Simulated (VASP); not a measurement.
# MoSeS (v_hb.a) in VASP: single point with PBEsol+D3(BJ)

Aim: the single point of MoSeS (v_hb.a) with PBEsol+D3(BJ).

Program: VASP 6.6.1. These are calculated values, not measurements. Logs are shortened: lines on timing, memory, paths and dates and some standing lists are left out, and cuts for length are marked.

## (1) The cell of the first run

The cell holds a slab with vacuum, 3 atoms: a = 3.181 Å, b = 3.181 Å, c = 24.600 Å, α = 90.00°, β = 90.00°, γ = 120.00°.

## (2) Single point, PBEsol+D3(BJ)

INCAR reads:

```
SYSTEM = MoSeS
ALGO = Normal
DIPOL = 0.5 0.5 0.376
EDIFF = 1E-6
ENCUT = 400
GGA = PS
GGA_COMPAT = .False.
IDIPOL = 3
ISIF = 2
ISMEAR = 0
IVDW = 12
LASPH = .True.
LCHARG = .False.
LDIPOL = .True.
LREAL = .False.
LWAVE = .False.
NBANDS = 20
NELM = 120
NELMDL = -8
PREC = Accurate
SIGMA = 0.04
```

KPOINTS reads:

```
k-points
0
Gamma
  12 12 1
  0 0 0
```

POSCAR reads:

```
MoSeS
1.0
    3.1813366854      0.0000000000      0.0000000000
   -1.5906683427      2.7551183875      0.0000000000
    0.0000000000      0.0000000000     24.6000000000
S Mo Se
1 1 1
Direct
    0.6666666667      0.3333333333      0.3111137854
    0.3333333333      0.6666666667      0.3732905865
    0.6666666667      0.3333333333      0.4422443656
```

Potentials or basis: VASP PAW PBE potentials, release 64 (S, Mo_sv, Se).

Command:

```console
$ cat potpaw_PBE.64/S/POTCAR potpaw_PBE.64/Mo_sv/POTCAR potpaw_PBE.64/Se/POTCAR > POTCAR
$ mpirun -np 1 vasp_std > vasp.out
```

OUTCAR:

```text
SYSTEM = MoSeS
   EDIFF = 1E-6
   ENCUT = 400
   GGA = PS
   ISIF = 2
   ISMEAR = 0
   IVDW = 12
   LASPH = .True.
   LREAL = .False.
   NELM = 120
   NELMDL = -8
   PREC = Accurate
 IVDW          = 12

 ion  position               nearest neighbor table
   1  0.667  0.333  0.311-   2 2.39   2 2.39   2 2.39
   2  0.333  0.667  0.373-   1 2.39   1 2.39   1 2.39   3 2.50   3 2.50   3 2.50
   3  0.667  0.333  0.442-   2 2.50   2 2.50   2 2.50

  LATTYP: Found a hexagonal cell.
 ALAT       =     3.1813366854
 C/A-ratio  =     7.7325987258

  Lattice vectors:

 A1 = (   3.1813366854,   0.0000000000,   0.0000000000)
 A2 = (  -1.5906683427,   2.7551183875,   0.0000000000)
 A3 = (   0.0000000000,   0.0000000000,  24.6000000000)

Analysis of symmetry for initial positions (statically):
=====================================================================
 Subroutine PRICEL returns:
 Original cell was already a primitive cell.

 Routine SETGRP: Setting up the symmetry group for a
 hexagonal supercell.

 Subroutine GETGRP returns: Found  6 space group operations
 (whereof  6 operations were pure point group operations)
 out of a pool of 24 trial point group operations.

The static configuration has the point symmetry C_3v.

Analysis of symmetry for dynamics (positions and initial velocities):
=====================================================================
 Subroutine PRICEL returns:
 Original cell was already a primitive cell.

 Routine SETGRP: Setting up the symmetry group for a
 hexagonal supercell.

 Subroutine GETGRP returns: Found  6 space group operations
 (whereof  6 operations were pure point group operations)
 out of a pool of 24 trial point group operations.

The dynamic configuration has the point symmetry C_3v.

 Subroutine INISYM returns: Found  6 space group operations
 (whereof  6 operations are pure point group operations),
 and found     1 'primitive' translations

----------------------------------------------------------------------------------------

                                     Primitive cell

  volume of cell :     215.6180

  direct lattice vectors                    reciprocal lattice vectors
     3.181336685  0.000000000  0.000000000     0.314333282  0.181480405  0.000000000
    -1.590668343  2.755118388  0.000000000     0.000000000  0.362960809  0.000000000
     0.000000000  0.000000000 24.600000000     0.000000000  0.000000000  0.040650407

  length of vectors
     3.181336685  3.181336685 24.600000000     0.362960809  0.362960809  0.040650407

  position of ions in fractional coordinates (direct lattice)
     0.666666667  0.333333333  0.311113785
[... 82 lines left out ...]
   POTIM  = 0.5000    time-step for ionic-motion
   TEBEG  =    0.0;   TEEND  =   0.0 temperature during run
   PSTRESS=    0.0 pullay stress
   NELECT =      26.0000    total number of electrons
   NUPDOWN=      -1.0000    fix difference up-down
   EMIN   =  10.00;   EMAX   =-10.00  energy-range for DOS
   EFERMI =   0.00;   METHOD = LEGACY
   ISMEAR =     0;   SIGMA  =   0.04  broadening in eV -4-tet -1-fermi 0-gaus
   EFERMI_NEDOS =   21; number of points for ismear=-14 and -15
   IALGO  =     38    algorithm
   IMIX   =      4    mixing-type and parameters
     AMIX     =   0.40;   BMIX     =  1.00
     AMIX_MAG =   1.60;   BMIX_MAG =  1.00
  volume/ion in A,a.u.               =      71.87       485.02
  Fermi-wavevector in a.u.,A,eV,Ry     =   0.808793  1.528398  8.900208  0.654147
  Thomas-Fermi vector in A             =   1.917665
   LORBIT       =      0    0 simple, 1 ext, 2 COOP (PROOUT), +10 PAW based schemes
   GGA     = PS    functional components
   LHFCALC =     F    Hartree Fock is set to
   AEXX    =    0.0000 exact exchange contribution
   IVDW    =    12    specifies the selected vdW correction
   LEPSILON=     F    determine dielectric tensor
   LRPA    =     F    only Hartree local field effects (RPA)
 non-spin polarized calculation
 Gauss-broadening in eV      SIGMA  =   0.04
  energy-cutoff  :      400.00
  volume of cell :      215.62
 maximum number of plane-waves:      3937
 NGX is ok and might be reduce to    24
   NGX = 11   NGY = 11   NGZ = 81

 dipolmoment           0.000000      0.000000      0.000020 electrons x Angstroem

 number of electron      25.9999998 magnetization

 dipolmoment           0.000000      0.000000     -0.033992 electrons x Angstroem

 Free energy of the ion-electron system (eV)
  ---------------------------------------------------
  ext. energy  EPLUGINS =         0.00000000
  ---------------------------------------------------
  free energy    TOTEN  =       -22.47419580 eV

  energy without entropy =      -22.47419580  energy(sigma->0) =      -22.47419580

 E-fermi :  -2.3096     XC(G=0):  -3.2511

 val. band max:       -2.4919766665   @ k =   0.3333   0.3333   0.0000
 cond. band min:      -0.7473955254   @ k =   0.1667   0.1667   0.0000
 fundamental gap:      1.7445811411
 Fermi energy:        -2.3095617142

 k-point     1 :       0.0000    0.0000    0.0000
  band No.  band energies     occupation
      1     -63.1300      2.00000
      2     -37.3659      2.00000
      3     -37.0978      2.00000
      4     -37.0978      2.00000
      5     -16.9486      2.00000
      6     -15.5591      2.00000
[... 426 lines left out ...]
     19       4.7037      0.00000
     20       6.9733      0.00000

------------------------ aborting loop because EDIFF is reached ----------------------------------------

 vacuum level on the upper side and lower side of the slab       (xc-potential included)        -0.350         0.334

 Edisp (eV)   -0.80884

 E8    (eV) :    -0.5417

  FORCE on cell =-STRESS in cart. coord.  units (eV):
  Direction    XX          YY          ZZ          XY          YZ          ZX
  --------------------------------------------------------------------------------------
  -------------------------------------------------------------------------------------
  Total      -0.14027    -0.14027     0.14172     0.00000     0.00000     0.00000
  in kB      -1.04233    -1.04233     1.05308     0.00000     0.00000     0.00000
  external pressure =       -0.34 kB  Pullay stress =        0.00 kB

 VOLUME and BASIS-vectors are now :
 -----------------------------------------------------------------------------
  energy-cutoff  :      400.00
  volume of cell :      215.62
      direct lattice vectors                 reciprocal lattice vectors
     3.181336685  0.000000000  0.000000000     0.314333282  0.181480405  0.000000000
    -1.590668343  2.755118388  0.000000000     0.000000000  0.362960809  0.000000000
     0.000000000  0.000000000 24.600000000     0.000000000  0.000000000  0.040650407

 POSITION                                       TOTAL-FORCE (eV/Angst)
 -----------------------------------------------------------------------------------
      1.59067      0.91837      7.65340         0.000000      0.000000     -0.009535
     -0.00000      1.83675      9.18295        -0.000000     -0.000000     -0.134013
      1.59067      0.91837     10.87921        -0.000000      0.000000      0.143548
 -----------------------------------------------------------------------------------
    total drift:                                0.000000     -0.000000      0.000153

  FREE ENERGIE OF THE ION-ELECTRON SYSTEM (eV)
  ---------------------------------------------------
  free  energy   TOTEN  =       -23.2830311650 eV

  energy  without entropy=      -23.2830311650  energy(sigma->0) =      -23.28303117

 vacuum level on the upper side and lower side of the slab         2.798         3.500
```

stdout:

```text
POSCAR found type information on POSCAR S MoSe
 POSCAR found :  3 types and       3 ions
 scaLAPACK will be used
 -----------------------------------------------------------------------------
|                                                                             |
|                                                                             |
|     You enforced a specific xc type in the INCAR file but a different       |
|     I HOPE YOU KNOW WHAT YOU ARE DOING!                                     |
|                                                                             |
 -----------------------------------------------------------------------------

 LDA part: xc-table for (Slater+PW92), standard interpolation
 POSCAR, INCAR and KPOINTS ok, starting setup
 FFT: planning ... GRIDC
 FFT: planning ... GRID_SOFT
 FFT: planning ... GRID
 WAVECAR not read
 entering main loop
```

Run time: 2.9 min. Hardware: 1 thread of Intel Xeon 8259CL, shared host; peak memory 0.3 GiB.

What came out:

| Item | Value |
| --- | --- |
| Free energy | -23.2830 eV |
| Largest force | 0.144 eV/Å |
| Band gap on the k mesh | 1.74 eV, indirect (least direct gap 1.77 eV) |
| Dispersion energy per atom | -0.270 eV |

Forces on the atoms (eV/Å):
```
S    0.000  0.000 -0.010
Mo   0.000  0.000 -0.134
Se   0.000  0.000  0.144
```

Caveat: the PAW data sets were made with another functional, which shifts forces and pressure a little.
